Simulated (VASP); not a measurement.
# FeS2 (Pnnm) in VASP: a series of runs

FeS2 is run at these levels: PBE; tasks: relaxation of shape and atoms at fixed volume, single point.

All numbers are computed with VASP 6.6.1; they aren't measurements. Logs are shortened: lines on timing, memory, paths and dates and some standing lists are left out, and cuts for length are marked.

## 1. The cell of the first run

The structure is orthorhombic, space group Pnnm (No. 58). Conventional cell: a = 4.344 Å, b = 5.302 Å, c = 3.322 Å, α = 90.00°, β = 90.00°, γ = 90.00°. Fe (site symmetry 2/m) has 6 S at 2.18 to 2.20 Å within 2.9 Å. S (site symmetry m) has 3 Fe at 2.18 to 2.20 Å and 2 S at 2.22 to 2.88 Å within 2.9 Å.

## 2. Relaxation of shape and atoms at fixed volume, PBE (12.75 Å³/atom)

Input file INCAR:

```
SYSTEM = FeS2
PREC = Accurate
ENCUT = 600
EDIFF = 1E-7
ISMEAR = 0
SIGMA = 0.02
LREAL = .FALSE.
LASPH = .TRUE.
NELM = 120
ALGO = Normal
ISIF = 4
LWAVE = .FALSE.
LCHARG = .FALSE.
GGA = PE
IBRION = 2
NSW = 50
EDIFFG = -0.01
GGA_COMPAT = .FALSE.
NELMIN = 4
```

Input file KPOINTS:

```
Automatic mesh
0
G
  6 6 8
  0 0 0
```

Input file POSCAR:

```
FeS2
1.0
    4.3437688007      0.0000000000      0.0000000000
    0.0000000000      5.3023045988      0.0000000000
    0.0000000000      0.0000000000      3.3217697923
Fe S
2 4
Direct
    0.0000000000      0.0000000000      0.0000000000
    0.5000000000      0.5000000000      0.5000000000
    0.2055457449      0.3751653534      0.0000000000
    0.2944542551      0.8751653534      0.5000000000
    0.7944542551      0.6248346466      0.0000000000
    0.7055457449      0.1248346466      0.5000000000
```

Potentials or basis: VASP PAW PBE potentials, release 64 (Fe, S).

The run is started by

```bash
> cat potpaw_PBE.64/Fe/POTCAR potpaw_PBE.64/S/POTCAR > POTCAR
> mpirun -np 1 vasp_std > vasp.out
```

OUTCAR:

```text
SYSTEM = FeS2
   PREC = Accurate
   ENCUT = 600
   EDIFF = 1E-7
   ISMEAR = 0
   LREAL = .FALSE.
   LASPH = .TRUE.
   NELM = 120
   ISIF = 4
   GGA = PE
   IBRION = 2
   NSW = 50
   EDIFFG = -0.01
   NELMIN = 4

 ion  position               nearest neighbor table
   1  0.000  0.000  0.000-   3 2.18   5 2.18   4 2.20   6 2.20   4 2.20   6 2.20
   2  0.500  0.500  0.500-   4 2.18   6 2.18   5 2.20   3 2.20   3 2.20   5 2.20
   3  0.206  0.375  0.000-   1 2.18   2 2.20   2 2.20   5 2.22
   4  0.294  0.875  0.500-   2 2.18   1 2.20   1 2.20   6 2.22
   5  0.794  0.625  0.000-   1 2.18   2 2.20   2 2.20   3 2.22
   6  0.706  0.125  0.500-   2 2.18   1 2.20   1 2.20   4 2.22

  LATTYP: Found a simple orthorhombic cell.
 ALAT       =     3.3217697923
 B/A-ratio  =     1.3076670186
 C/A-ratio  =     1.5962287968

  Lattice vectors:

 A1 = (   0.0000000000,   0.0000000000,   3.3217697923)
 A2 = (   4.3437688007,   0.0000000000,   0.0000000000)
 A3 = (   0.0000000000,   5.3023045988,   0.0000000000)

Analysis of symmetry for initial positions (statically):
=====================================================================
 Subroutine PRICEL returns:
 Original cell was already a primitive cell.

 Routine SETGRP: Setting up the symmetry group for a
 simple orthorhombic supercell.

 Subroutine GETGRP returns: Found  8 space group operations
 (whereof  4 operations were pure point group operations)
 out of a pool of  8 trial point group operations.

The static configuration has the point symmetry C_2h.
 The point group associated with its full space group is D_2h.

Analysis of symmetry for dynamics (positions and initial velocities):
=====================================================================
 Subroutine PRICEL returns:
 Original cell was already a primitive cell.

 Routine SETGRP: Setting up the symmetry group for a
 simple orthorhombic supercell.

 Subroutine GETGRP returns: Found  8 space group operations
 (whereof  4 operations were pure point group operations)
 out of a pool of  8 trial point group operations.

The dynamic configuration has the point symmetry C_2h.
 The point group associated with its full space group is D_2h.

 Subroutine INISYM returns: Found  8 space group operations
 (whereof  4 operations are pure point group operations),
 and found     1 'primitive' translations

----------------------------------------------------------------------------------------

                                     Primitive cell

  volume of cell :      76.5070

  direct lattice vectors                    reciprocal lattice vectors
     4.343768801  0.000000000  0.000000000     0.230214831  0.000000000  0.000000000
     0.000000000  5.302304599  0.000000000     0.000000000  0.188597238  0.000000000
     0.000000000  0.000000000  3.321769792     0.000000000  0.000000000  0.301044342

  length of vectors
     4.343768801  5.302304599  3.321769792     0.230214831  0.188597238  0.301044342

  position of ions in fractional coordinates (direct lattice)
     0.000000000  0.000000000  0.000000000
     0.500000000  0.500000000  0.500000000
     0.205545745  0.375165353  0.000000000
     0.294454255  0.875165353  0.500000000
     0.794454255  0.624834647  0.000000000
     0.705545745  0.124834647  0.500000000

  ion indices of the primitive-cell ions
   primitive index   ion index
                 1           1
                 2           2
                 3           3
                 4           4
                 5           5
                 6           6

----------------------------------------------------------------------------------------

 KPOINTS: Automatic mesh

Automatic generation of k-mesh.
 Grid dimensions read from file:
 generate k-points for:    6    6    8

 Generating k-lattice:

  Cartesian coordinates                     Fractional coordinates (reciprocal lattice)
     0.038369138  0.000000000  0.000000000     0.166666667  0.000000000  0.000000000
     0.000000000  0.031432873  0.000000000     0.000000000  0.166666667  0.000000000
     0.000000000  0.000000000  0.037630543     0.000000000  0.000000000  0.125000000

  Length of vectors
     0.038369138  0.031432873  0.037630543

  Shift w.r.t. Gamma in fractional coordinates (k-lattice)
     0.000000000  0.000000000  0.000000000

 Subroutine IBZKPT returns following result:
 ===========================================

 Found     80 irreducible k-points:

 Following reciprocal coordinates:
            Coordinates               Weight
  0.000000  0.000000  0.000000      1.000000
  0.166667  0.000000  0.000000      2.000000
  0.333333  0.000000  0.000000      2.000000
  0.500000  0.000000  0.000000      1.000000
  0.000000  0.166667  0.000000      2.000000
  0.166667  0.166667  0.000000      4.000000
[... 16 lines left out ...]
  0.333333  0.166667  0.125000      8.000000
  0.500000  0.166667  0.125000      4.000000
 [... further k-points ...]
   k-points           NKPTS =     80   k-points in BZ     NKDIM =     80   number of bands    NBANDS=     24
   number of dos      NEDOS =    301   number of ions     NIONS =      6
   total plane-waves  NPLWV =  42336
   dimension x,y,z NGX =    36 NGY =   42 NGZ =   28
   dimension x,y,z NGXF=    72 NGYF=   84 NGZF=   56
   ions per type =               2   4
   NGX,Y,Z   is equivalent  to a cutoff of  13.78, 13.17, 14.01 a.u.
   NGXF,Y,Z  is equivalent  to a cutoff of  27.56, 26.34, 28.03 a.u.
 SYSTEM =  FeS2
   PREC   = accura    normal or accurate (medium, high low for compatibility)
   ISTART =      0    job   : 0-new  1-cont  2-samecut
   ICHARG =      2    charge: 1-file 2-atom 10-const
   ISPIN  =      1    spin polarized calculation?
   LNONCOLLINEAR =      F non collinear calculations
   LSORBIT =      F    spin-orbit coupling
   LASPH  =      T    aspherical Exc in radial PAW
   ENCUT  =  600.0 eV  44.10 Ry    6.64 a.u.   8.68 10.59  6.63*2*pi/ulx,y,z
   NELM   =    120;   NELMIN=  4; NELMDL= -5     # of ELM steps
   EDIFF  = 0.1E-06   stopping-criterion for ELM
   LREAL  =      F    real-space projection
   EDIFFG = -.1E-01   stopping-criterion for IOM
   NSW    =     50    number of steps for IOM
   IBRION =      2    ionic relax: 0-MD 1-quasi-New 2-CG
   NFREE  =      1    steps in history (QN), initial steepest desc. (CG)
   ISIF   =      4    stress and relaxation
   ISYM   =      2    0-nonsym 1-usesym 2-fastsym
   POTIM  = 0.5000    time-step for ionic-motion
   TEBEG  =    0.0;   TEEND  =   0.0 temperature during run
   PSTRESS=    0.0 pullay stress
   NELECT =      40.0000    total number of electrons
   NUPDOWN=      -1.0000    fix difference up-down
   EMIN   =  10.00;   EMAX   =-10.00  energy-range for DOS
   EFERMI =   0.00;   METHOD = LEGACY
   ISMEAR =     0;   SIGMA  =   0.02  broadening in eV -4-tet -1-fermi 0-gaus
   EFERMI_NEDOS =   21; number of points for ismear=-14 and -15
   IALGO  =     38    algorithm
   IMIX   =      4    mixing-type and parameters
     AMIX     =   0.40;   BMIX     =  1.00
     AMIX_MAG =   1.60;   BMIX_MAG =  1.00
  volume/ion in A,a.u.               =      12.75        86.05
  Fermi-wavevector in a.u.,A,eV,Ry     =   1.318847  2.492260 23.665406  1.739358
  Thomas-Fermi vector in A             =   2.448788
   LORBIT       =      0    0 simple, 1 ext, 2 COOP (PROOUT), +10 PAW based schemes
   GGA     = PE    functional components
   LHFCALC =     F    Hartree Fock is set to
   AEXX    =    0.0000 exact exchange contribution
   IVDW    =     0    specifies the selected vdW correction
   LEPSILON=     F    determine dielectric tensor
   LRPA    =     F    only Hartree local field effects (RPA)
 conjugate gradient relaxation of ions
 non-spin polarized calculation
 Gauss-broadening in eV      SIGMA  =   0.02
  energy-cutoff  :      600.00
  volume of cell :       76.51
 maximum number of plane-waves:      2594
 NGX is ok and might be reduce to    36

--------------------------------------- Ionic step        1  -------------------------------------------

 number of electron      39.9999998 magnetization

 Free energy of the ion-electron system (eV)
  ---------------------------------------------------
  ext. energy  EPLUGINS =         0.00000000
  ---------------------------------------------------
  free energy    TOTEN  =       -35.94583924 eV

  energy without entropy =      -35.94583924  energy(sigma->0) =      -35.94583924

------------------------ aborting loop because EDIFF is reached ----------------------------------------

  FORCE on cell =-STRESS in cart. coord.  units (eV):
  Direction    XX          YY          ZZ          XY          YZ          ZX
  --------------------------------------------------------------------------------------
  -------------------------------------------------------------------------------------
  Total        5.0050411      5.3705180      5.3549412      0.0000000      0.0000000      0.0000000
  in kB      104.8135235    112.4671923    112.1409901      0.0000000      0.0000000      0.0000000
  external PRESSURE =     109.8072353 kB  Pullay stress =       0.0000000 kB
[... 105 lines left out ...]
  energy  without entropy=      -35.9482040877  energy(sigma->0) =      -35.94820409

--------------------------------------- Ionic step        4  -------------------------------------------

 number of electron      39.9999998 magnetization

 Free energy of the ion-electron system (eV)
  ---------------------------------------------------
  ext. energy  EPLUGINS =         0.00000000
  ---------------------------------------------------
  free energy    TOTEN  =       -35.94833797 eV

  energy without entropy =      -35.94833797  energy(sigma->0) =      -35.94833797

 E-fermi :   8.6561     XC(G=0): -12.0352

 val. band max:        8.5597510674   @ k =   0.1667   0.0000   0.2500
 cond. band min:       9.6185966236   @ k =   0.0000   0.5000   0.5000
 fundamental gap:      1.0588455561
 Fermi energy:         8.6560975056

 k-point     1 :       0.0000    0.0000    0.0000
  band No.  band energies     occupation
      1      -8.6974      2.00000
      2      -6.1347      2.00000
      3      -4.1375      2.00000
      4      -3.2468      2.00000
      5       0.5388      2.00000
      6       2.1897      2.00000
[... 637 lines left out ...]
     23      10.9737      0.00000
     24      10.9737      0.00000

 [... further k-points ...]

------------------------ aborting loop because EDIFF is reached ----------------------------------------

  FORCE on cell =-STRESS in cart. coord.  units (eV):
  Direction    XX          YY          ZZ          XY          YZ          ZX
  --------------------------------------------------------------------------------------
  -------------------------------------------------------------------------------------
  Total        5.2143167      5.1591533      5.1581309     -0.0000000      0.0000000      0.0000000
  in kB      109.1960889    108.0408784    108.0194695     -0.0000000      0.0000000      0.0000000
  external PRESSURE =     108.4188123 kB  Pullay stress =       0.0000000 kB
[... 21 lines left out ...]
  FREE ENERGIE OF THE ION-ELECTRON SYSTEM (eV)
  ---------------------------------------------------
  free  energy   TOTEN  =       -35.9483379666 eV

  energy  without entropy=      -35.9483379666  energy(sigma->0) =      -35.94833797

 reached required accuracy - stopping structural energy minimisation
```

Run time: 4 min. Hardware: 1 thread of Intel Xeon 6975P-C (Granite Rapids), shared host; peak memory 0.3 GiB.

What came out:

```yaml
Free_energy: -35.9483 eV
Energy_gained_by_relaxing: 0.4 meV/atom
Ionic_steps: 4
Pressure_after_relaxing: 10.8 GPa
Largest_force_after_relaxing: 0.003 eV/Å
Band_gap_on_the_k_mesh: 1.06 eV (least direct gap 1.35 eV)
```

Forces in eV/Å, atoms in the order of the input:
```
Fe   0.000  0.000  0.000
Fe   0.000  0.000  0.000
S   -0.003  0.001  0.000
S    0.003  0.001  0.000
S    0.003 -0.001  0.000
S   -0.003 -0.001  0.000
```

The path:
| step | energy change (eV) | largest force (eV/Å) | pressure (GPa) | volume (Å³) |
| --- | --- | --- | --- | --- |
| 1 | 0.0000 | 0.1292 | 10.98 | 76.51 |
| 2 | -0.0023 | 0.0340 | 10.86 | 76.51 |
| 3 | -0.0024 | 0.0180 | 10.84 | 76.51 |
| 4 | -0.0025 | 0.0034 | 10.84 | 76.51 |

Final structure:
```
CELL_PARAMETERS angstrom
4.33680 0.00000 0.00000
0.00000 5.30878 0.00000
0.00000 0.00000 3.32305
ATOMIC_POSITIONS crystal
Fe 0.00000 0.00000 0.00000
Fe 0.50000 0.50000 0.50000
S 0.20375 0.37580 0.00000
S 0.29625 0.87580 0.50000
S 0.79625 0.62420 0.00000
S 0.70375 0.12420 0.50000
```

Levels at points of the mesh, in eV from the valence-band top:
```
           k point  band 16  band 17  band 18  band 19  band 20  band 21  band 22  band 23  band 24
(0.00, 0.00, 0.00)    -1.25    -1.05    -0.84    -0.83    -0.52     1.25     1.61     3.04     3.35
(0.50, 0.00, 0.00)    -1.21    -0.73    -0.73    -0.08    -0.08     1.97     1.97     2.08     2.08
(0.00, 0.50, 0.00)    -1.13    -0.89    -0.89    -0.36    -0.36     1.26     1.26     2.67     2.67
(0.50, 0.50, 0.00)    -1.25    -1.23    -1.23    -1.01    -1.01     1.60     1.60     2.14     2.14
(0.00, 0.00, 0.50)    -1.46    -1.00    -1.00    -0.46    -0.46     1.71     1.71     1.89     1.89
(0.50, 0.00, 0.50)    -1.15    -0.84    -0.84    -0.38    -0.38     1.69     1.69     2.20     2.20
(0.00, 0.50, 0.50)    -1.98    -1.60    -1.60    -0.43    -0.43     1.06     1.06     2.37     2.37
(0.50, 0.50, 0.50)    -1.52    -0.68    -0.68    -0.41    -0.41     1.78     1.78     2.34     2.34
```

A k mesh can miss the band edges. Spin polarisation is off, so any magnetic state and its effect on volume and gap are missing.

(Continued in part 2 of 2.)
